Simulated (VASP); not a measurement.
# Re2B3 (P-3m1) in VASP: single point with PBE

Aim: the single point of Re2B3 with PBE.

Everything below comes from runs of VASP 6.6.1. Logs are shortened: lines on timing, memory, paths and dates and some standing lists are left out, and cuts for length are marked.

**1. The cell of the first run**

The structure is trigonal, space group P-3m1 (No. 164). Conventional cell: a = 3.774 Å, b = 3.774 Å, c = 4.314 Å, α = 90.00°, β = 90.00°, γ = 120.00°. Within 2.8 Å of Re (site symmetry 3m) lie 8 B at 2.14 to 2.39 Å. Within 3.2 Å of B (site symmetry -3m) lie 6 Re at 2.39 Å and 6 B at 2.49 Å. Within 2.9 Å of B (site symmetry 3m) lie 5 Re at 2.14 to 2.19 Å and 6 B at 2.49 to 2.90 Å.

**2. Single point, PBE**

Contents of INCAR:

```
ALGO     = Normal         # electronic algorithm
EDIFF    = 1E-6           # SCF threshold, eV
ENCUT    = 600            # plane-wave cutoff, eV
GGA      = PE             # functional
GGA_COMPAT= False        
ISIF     = 2              # what is computed and relaxed
ISMEAR   = 0              # smearing method
LASPH    = True           # aspherical terms in the spheres
LCHARG   = False          # write CHGCAR
LREAL    = False          # projectors in reciprocal space
LWAVE    = False          # write WAVECAR
NBANDS   = 20             # bands
NELM     = 120            # most SCF steps
PREC     = Accurate       # precision mode
SIGMA    = 0.1            # smearing width, eV
```

Contents of KPOINTS:

```
k-points
0
Gamma
  6 6 4
```

Contents of POSCAR:

```
Re2B3
1.0
    3.7742286721      0.0000000000      0.0000000000
   -1.8871143361      3.2685779097      0.0000000000
    0.0000000000      0.0000000000      4.3139525393
Re B
2 3
Direct
    0.3333333333      0.6666666667      0.2250706186
    0.6666666667      0.3333333333      0.7749293814
    0.0000000000      0.0000000000      0.0000000000
    0.3333333333      0.6666666667      0.7209196802
    0.6666666667      0.3333333333      0.2790803198
```

Potentials or basis: VASP PAW PBE potentials, release 64 (Re, B).

Run with:

```
cat potpaw_PBE.64/Re/POTCAR potpaw_PBE.64/B/POTCAR > POTCAR
mpirun -np 1 vasp_std > vasp.out
```

OUTCAR:

```text
EDIFF = 1E-6
   ENCUT = 600
   GGA = PE
   ISIF = 2
   ISMEAR = 0
   LASPH = True
   LREAL = False
   NELM = 120
   PREC = Accurate

 ion  position               nearest neighbor table
   1  0.333  0.667  0.225-   4 2.14   4 2.17   5 2.19   5 2.19   5 2.19   3 2.39   3 2.39   3 2.39
                             2 2.92   2 2.92   2 2.92   2 3.22   2 3.22   2 3.22
   2  0.667  0.333  0.775-   5 2.14   5 2.17   4 2.19   4 2.19   4 2.19   3 2.39   3 2.39   3 2.39
                             1 2.92   1 2.92   1 2.92   1 3.22   1 3.22   1 3.22
   3  0.000  0.000  0.000-   1 2.39   2 2.39   1 2.39   2 2.39   2 2.39   1 2.39
   4  0.333  0.667  0.721-   1 2.14   1 2.17   2 2.19   2 2.19   2 2.19
   5  0.667  0.333  0.279-   2 2.14   2 2.17   1 2.19   1 2.19   1 2.19

  LATTYP: Found a hexagonal cell.
 ALAT       =     3.7742286721
 C/A-ratio  =     1.1430024289

  Lattice vectors:

 A1 = (   3.7742286721,   0.0000000000,   0.0000000000)
 A2 = (  -1.8871143361,   3.2685779097,   0.0000000000)
 A3 = (   0.0000000000,   0.0000000000,   4.3139525393)

Analysis of symmetry for initial positions (statically):
=====================================================================
 Subroutine PRICEL returns:
 Original cell was already a primitive cell.

 Routine SETGRP: Setting up the symmetry group for a
 hexagonal supercell.

 Subroutine GETGRP returns: Found 12 space group operations
 (whereof 12 operations were pure point group operations)
 out of a pool of 24 trial point group operations.

The static configuration has the point symmetry D_3d.

Analysis of symmetry for dynamics (positions and initial velocities):
=====================================================================
 Subroutine PRICEL returns:
 Original cell was already a primitive cell.

 Routine SETGRP: Setting up the symmetry group for a
 hexagonal supercell.

 Subroutine GETGRP returns: Found 12 space group operations
 (whereof 12 operations were pure point group operations)
 out of a pool of 24 trial point group operations.

The dynamic configuration has the point symmetry D_3d.

 Subroutine INISYM returns: Found 12 space group operations
 (whereof 12 operations are pure point group operations),
 and found     1 'primitive' translations

----------------------------------------------------------------------------------------

                                     Primitive cell

  volume of cell :      53.2185

  direct lattice vectors                    reciprocal lattice vectors
     3.774228672  0.000000000  0.000000000     0.264954799  0.152971725  0.000000000
    -1.887114336  3.268577910  0.000000000     0.000000000  0.305943449  0.000000000
     0.000000000  0.000000000  4.313952539     0.000000000  0.000000000  0.231805981

  length of vectors
     3.774228672  3.774228672  4.313952539     0.305943449  0.305943449  0.231805981

  position of ions in fractional coordinates (direct lattice)
     0.333333333  0.666666667  0.225070619
     0.666666667  0.333333333  0.774929381
     0.000000000  0.000000000  0.000000000
     0.333333333  0.666666667  0.720919680
     0.666666667  0.333333333  0.279080320

  ion indices of the primitive-cell ions
   primitive index   ion index
                 1           1
                 2           2
                 3           3
                 4           4
                 5           5

----------------------------------------------------------------------------------------

 KPOINTS: k-points

Automatic generation of k-mesh.
 Grid dimensions read from file:
 generate k-points for:    6    6    4

 Generating k-lattice:

  Cartesian coordinates                     Fractional coordinates (reciprocal lattice)
     0.044159133  0.025495287  0.000000000     0.166666667 -0.000000000  0.000000000
     0.000000000  0.050990575  0.000000000     0.000000000  0.166666667  0.000000000
     0.000000000  0.000000000  0.057951495     0.000000000  0.000000000  0.250000000

  Length of vectors
     0.050990575  0.050990575  0.057951495

  Shift w.r.t. Gamma in fractional coordinates (k-lattice)
     0.000000000  0.000000000  0.000000000

 Subroutine IBZKPT returns following result:
 ===========================================

 Found     24 irreducible k-points:

 Following reciprocal coordinates:
            Coordinates               Weight
  0.000000  0.000000  0.000000      1.000000
  0.166667  0.000000  0.000000      6.000000
  0.333333  0.000000  0.000000      6.000000
  0.500000  0.000000  0.000000      3.000000
  0.166667  0.166667  0.000000      6.000000
  0.333333  0.166667  0.000000     12.000000
[... 16 lines left out ...]
  0.333333  0.166667  0.500000     12.000000
  0.333333  0.333333  0.500000      2.000000
   k-points           NKPTS =     24   k-points in BZ     NKDIM =     24   number of bands    NBANDS=     20
   number of dos      NEDOS =    301   number of ions     NIONS =      5
   total plane-waves  NPLWV =  32400
   dimension x,y,z NGX =    30 NGY =   30 NGZ =   36
   dimension x,y,z NGXF=    60 NGYF=   60 NGZF=   72
   ions per type =               2   3
   NGX,Y,Z   is equivalent  to a cutoff of  13.21, 13.21, 13.87 a.u.
   NGXF,Y,Z  is equivalent  to a cutoff of  26.43, 26.43, 27.75 a.u.
 SYSTEM =  unknown system
   PREC   = accura    normal or accurate (medium, high low for compatibility)
   ISTART =      0    job   : 0-new  1-cont  2-samecut
   ICHARG =      2    charge: 1-file 2-atom 10-const
   ISPIN  =      1    spin polarized calculation?
   LNONCOLLINEAR =      F non collinear calculations
   LSORBIT =      F    spin-orbit coupling
   LASPH  =      T    aspherical Exc in radial PAW
   ENCUT  =  600.0 eV  44.10 Ry    6.64 a.u.   7.54  7.54  8.62*2*pi/ulx,y,z
   NELM   =    120;   NELMIN=  2; NELMDL= -5     # of ELM steps
   EDIFF  = 0.1E-05   stopping-criterion for ELM
   LREAL  =      F    real-space projection
   EDIFFG = 0.1E-04   stopping-criterion for IOM
   NSW    =      0    number of steps for IOM
   IBRION =     -1    ionic relax: 0-MD 1-quasi-New 2-CG
   NFREE  =      0    steps in history (QN), initial steepest desc. (CG)
   ISIF   =      2    stress and relaxation
   ISYM   =      2    0-nonsym 1-usesym 2-fastsym
   POTIM  = 0.5000    time-step for ionic-motion
   TEBEG  =    0.0;   TEEND  =   0.0 temperature during run
   PSTRESS=    0.0 pullay stress
   NELECT =      23.0000    total number of electrons
   NUPDOWN=      -1.0000    fix difference up-down
   EMIN   =  10.00;   EMAX   =-10.00  energy-range for DOS
   EFERMI =   0.00;   METHOD = LEGACY
   ISMEAR =     0;   SIGMA  =   0.10  broadening in eV -4-tet -1-fermi 0-gaus
   EFERMI_NEDOS =   21; number of points for ismear=-14 and -15
   IALGO  =     38    algorithm
   IMIX   =      4    mixing-type and parameters
     AMIX     =   0.40;   BMIX     =  1.00
     AMIX_MAG =   1.60;   BMIX_MAG =  1.00
  volume/ion in A,a.u.               =      10.64        71.83
  Fermi-wavevector in a.u.,A,eV,Ry     =   1.237742  2.338992 20.844182  1.532004
  Thomas-Fermi vector in A             =   2.372296
   LORBIT       =      0    0 simple, 1 ext, 2 COOP (PROOUT), +10 PAW based schemes
   GGA     = PE    functional components
   LHFCALC =     F    Hartree Fock is set to
   AEXX    =    0.0000 exact exchange contribution
   IVDW    =     0    specifies the selected vdW correction
   LEPSILON=     F    determine dielectric tensor
   LRPA    =     F    only Hartree local field effects (RPA)
 non-spin polarized calculation
 Gauss-broadening in eV      SIGMA  =   0.10
  energy-cutoff  :      600.00
  volume of cell :       53.22
 maximum number of plane-waves:      1811
   NGX = 15   NGY = 15   NGZ = 17

 number of electron      22.9999998 magnetization

 Free energy of the ion-electron system (eV)
  ---------------------------------------------------
  ext. energy  EPLUGINS =         0.00000000
  ---------------------------------------------------
  free energy    TOTEN  =       -42.46452790 eV

  energy without entropy =      -42.45873020  energy(sigma->0) =      -42.46162905

 E-fermi :   7.5999     XC(G=0): -12.6363

 val. band max:        7.5873760624   @ k =   0.1667   0.0000   0.5000
 cond. band min:       7.6325984712   @ k =   0.0000   0.0000   0.5000
 fundamental gap:      0.0452224088
 Fermi energy:         7.5998916449

 k-point     1 :       0.0000    0.0000    0.0000
  band No.  band energies     occupation
      1      -5.7698      2.00000
      2      -2.0109      2.00000
      3       1.2359      2.00000
      4       1.2359      2.00000
      5       2.0817      2.00000
      6       2.8197      2.00000
[... 12 lines left out ...]
     19      12.6996      0.00000
     20      14.5476      0.00000

 k-point     2 :       0.1667    0.0000    0.0000
  band No.  band energies     occupation
      1      -5.3497      2.00000
      2      -1.7654      2.00000
      3       0.2358      2.00000
      4       1.5726      2.00000
      5       2.3987      2.00000
      6       2.8448      2.00000
[... 12 lines left out ...]
     19      12.9260      0.00000
     20      14.4952      0.00000

 k-point     3 :       0.3333    0.0000    0.0000
  band No.  band energies     occupation
      1      -4.2080      2.00000
      2      -1.4134      2.00000
      3      -0.9300      2.00000
      4       2.1767      2.00000
      5       2.2638      2.00000
      6       2.9934      2.00000
[... 12 lines left out ...]
     19      12.6930      0.00000
     20      14.3489      0.00000

 k-point     4 :       0.5000    0.0000    0.0000
  band No.  band energies     occupation
      1      -3.0813      2.00000
      2      -1.9721      2.00000
      3      -1.2973      2.00000
      4       2.4749      2.00000
      5       2.5216      2.00000
      6       2.6235      2.00000
[... 12 lines left out ...]
     19      13.0516      0.00000
     20      14.7260      0.00000

 k-point     5 :       0.1667    0.1667    0.0000
  band No.  band energies     occupation
      1      -4.5609      2.00000
      2      -1.4664      2.00000
      3      -0.5249      2.00000
      4       1.5722      2.00000
      5       2.7296      2.00000
      6       2.9445      2.00000
[... 12 lines left out ...]
     19      12.9366      0.00000
     20      14.3414      0.00000

 k-point     6 :       0.3333    0.1667    0.0000
  band No.  band energies     occupation
      1      -3.2475      2.00000
      2      -1.6084      2.00000
      3      -1.2166      2.00000
      4       1.8445      2.00000
      5       2.6342      2.00000
      6       2.7695      2.00000
[... 12 lines left out ...]
     19      13.4244      0.00000
     20      14.4800      0.00000

 k-point     7 :       0.3333    0.3333    0.0000
  band No.  band energies     occupation
      1      -2.1472      2.00000
      2      -2.1472      2.00000
      3      -1.3741      2.00000
      4       2.0093      2.00000
      5       2.0093      2.00000
      6       2.7580      2.00000
[... 12 lines left out ...]
     19      13.3784      0.00000
     20      14.9741      0.00000
[... 277 lines left out ...]
 k-point    20 :       0.3333    0.0000    0.5000
  band No.  band energies     occupation
      1      -3.0626      2.00000
      2      -1.5204      2.00000
      3      -0.3786      2.00000
      4       0.6693      2.00000
      5       1.7261      2.00000
      6       1.8804      2.00000
[... 12 lines left out ...]
     19      14.5088      0.00000
     20      16.1746      0.00000

 k-point    21 :       0.5000    0.0000    0.5000
  band No.  band energies     occupation
      1      -2.0361      2.00000
      2      -1.6782      2.00000
      3      -0.4118      2.00000
      4       0.5141      2.00000
      5       1.5480      2.00000
      6       2.3109      2.00000
[... 12 lines left out ...]
     19      13.7905      0.00000
     20      16.3701      0.00000

 k-point    22 :       0.1667    0.1667    0.5000
  band No.  band energies     occupation
      1      -3.3592      2.00000
      2      -1.6700      2.00000
      3      -0.1633      2.00000
      4       0.5496      2.00000
      5       1.6371      2.00000
      6       2.0865      2.00000
[... 12 lines left out ...]
     19      15.2630      0.00000
     20      15.3070      0.00000

 k-point    23 :       0.3333    0.1667    0.5000
  band No.  band energies     occupation
      1      -2.2030      2.00000
      2      -1.0948      2.00000
      3      -0.4602      2.00000
      4       0.2637      2.00000
      5       1.0740      2.00000
      6       2.1454      2.00000
[... 12 lines left out ...]
     19      14.6157      0.00000
     20      15.3778      0.00000

 k-point    24 :       0.3333    0.3333    0.5000
  band No.  band energies     occupation
      1      -1.2572      2.00000
      2      -0.6856      2.00000
      3      -0.6856      2.00000
      4       0.1129      2.00000
      5       0.1129      2.00000
      6       1.9086      2.00000
[... 12 lines left out ...]
     19      14.1120      0.00000
     20      15.8678      0.00000

------------------------ aborting loop because EDIFF is reached ----------------------------------------

  FORCE on cell =-STRESS in cart. coord.  units (eV):
  Direction    XX          YY          ZZ          XY          YZ          ZX
  --------------------------------------------------------------------------------------
  -------------------------------------------------------------------------------------
  Total        0.5285576      0.5285576      0.6012618     -0.0000000      0.0000000      0.0000000
  in kB       15.9125766     15.9125766     18.1013847     -0.0000000      0.0000000      0.0000000
  external PRESSURE =      16.6421793 kB  Pullay stress =       0.0000000 kB

 VOLUME and BASIS-vectors are now :
 -----------------------------------------------------------------------------
  energy-cutoff  :      600.00
  volume of cell :       53.22
      direct lattice vectors                 reciprocal lattice vectors
     3.774228672  0.000000000  0.000000000     0.264954799  0.152971725  0.000000000
    -1.887114336  3.268577910  0.000000000     0.000000000  0.305943449  0.000000000
     0.000000000  0.000000000  4.313952539     0.000000000  0.000000000  0.231805981

 POSITION                                       TOTAL-FORCE (eV/Angst)
 -----------------------------------------------------------------------------------
     -0.00000      2.17905      0.97094        -0.000000     -0.000000      0.010843
      1.88711      1.08953      3.34301        -0.000000      0.000000     -0.010843
      0.00000      0.00000      0.00000         0.000000      0.000000      0.000000
     -0.00000      2.17905      3.11001         0.000000     -0.000000     -0.016018
      1.88711      1.08953      1.20394         0.000000      0.000000      0.016018
 -----------------------------------------------------------------------------------
    total drift:                               -0.000000      0.000000     -0.000000

  FREE ENERGIE OF THE ION-ELECTRON SYSTEM (eV)
  ---------------------------------------------------
  free  energy   TOTEN  =       -42.4645278960 eV

  energy  without entropy=      -42.4587301952  energy(sigma->0) =      -42.46162905
```

It took 38 s on 1 thread of Intel Xeon 8481C, shared host; peak memory 0.19 GiB.

What came out:

```
Free energy            : -42.4645 eV
Pressure               : 1.7 GPa
Largest force          : 0.016 eV/Å
Band gap on the k mesh : zero (an odd number of electrons rules out a gap without spin polarisation)
```

Forces on the atoms (eV/Å):
```
Re   0.000  0.000  0.011
Re   0.000  0.000 -0.011
B    0.000  0.000  0.000
B    0.000  0.000 -0.016
B    0.000  0.000  0.016
```

Caveat: the k points lie up to 0.36 Å⁻¹ apart, too coarse for converged energies and pressures of a metal; spin-orbit coupling is left out, which moves the levels of the heavy elements; an odd number of electrons without spin polarisation forces a metal; a magnetic or distorted state may lie lower.

The gap in the log of VASP goes by the Fermi energy; the results here count the filled bands.